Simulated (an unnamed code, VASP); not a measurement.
One calculation of In, two programs

Contents of INCAR:

```
SYSTEM = In
  PREC = Accurate
  ENCUT = 600
  EDIFF = 1E-7
  ISMEAR = 0
  SIGMA = 0.1
  LREAL = .FALSE.
  LASPH = .TRUE.
  NELM = 80
  ALGO = Fast
  ISIF = 3
  LWAVE = .FALSE.
  LCHARG = .FALSE.
  GGA = PE
  IBRION = 2
  NSW = 100
  EDIFFG = -0.01
```

The input KPOINTS:

```
regular mesh
0
G
  12 12 14
  0 0 0
```

File POSCAR:

```
In
1.0
    6.3623889000      0.0000000000      0.0000000000
   -3.1811944000      5.5099904000      0.0000000000
    0.0000000000      0.0000000000      3.1961261000
In
4
Direct
    0.4723660000      0.0000000000      0.0000000000
    0.0000000000      0.4723660000      0.0000000000
    0.5276340000      0.5276340000      0.0000000000
    0.0000000000      0.0000000000      0.5000000000
```

Input for the unnamed code:

```yaml
crystal:
  lattice:
    - [6.3623889, 0.0, 0.0]
    - [-3.1811944, 5.5099904, 0.0]
    - [0.0, 0.0, 3.1961261]
  atoms:
    - { symbol: In, position: [0.472366, 0.0, 0.0] }
    - { symbol: In, position: [0.0, 0.472366, 0.0] }
    - { symbol: In, position: [0.527634, 0.527634, 0.0] }
    - { symbol: In, position: [0.0, 0.0, 0.5] }
basis:
  ecutwfc: 420
kpoints:
  mp_grid: { grid: [12, 12, 14] }
hamiltonian:
  xc: pbe
scf:
  occupations: { method: gaussian, width: 0.1 }
output:
  forces: true
  stress: true
  eigenvalues: true
relax:
  adjacent_minimum: "off"
  f_tol: 0.01
  max_steps: 80
  cell: { stress_tol: 0.05 }
```

Alike in both runs: task relaxation of cell and atoms; functional PBE; k mesh 12 × 12 × 14; occupations gaussian, width 0.1 eV; no spin polarisation.

|  | VASP | unnamed code |
| --- | --- | --- |
| version | VASP 6.6.1 | unnamed code |
| potentials or method | VASP PAW PBE potentials, release 64 (In_d) | scalar-relativistic, plane waves, PAW |
| plane-wave cutoff (eV) | 600 | 420 |
| valence electrons in the cell | 52 | 52 |

|  | VASP | unnamed code | unnamed code less VASP |
| --- | --- | --- | --- |
| gap on the k mesh at the Fermi level, each at its own relaxed structure (eV) | none | none | - |
| relaxed volume (Å³/atom) | 28.03 | 28.02 | -0.013 |
| relaxed length of the cell vector where the two differ most in proportion (Å) | 3.195 | 3.194 | -0.0013 |

A gap of «none» marks a metal or a gap that the smearing closes.

Run times:

|  | unnamed code | VASP |
| --- | --- | --- |
| wall time | 140 s | not given |
| run on | 1 thread | 1 core |
| processor | Intel Xeon Platinum 8259CL (Skylake/Cascade Lake) | virtual AMD Turin |
| launch command | `dft run input.yaml --threads 1 --pin off --max-ram 3072MiB --backend cpu --events-out ev --progress --plain --runs-dir out` | `mpirun -np 1 vasp_std > vasp.out` |

Each time is that of a single run on a shared host, so it is rough. The unnamed code's time covers its whole relaxation, of 3 steps. The unnamed code was a development build.
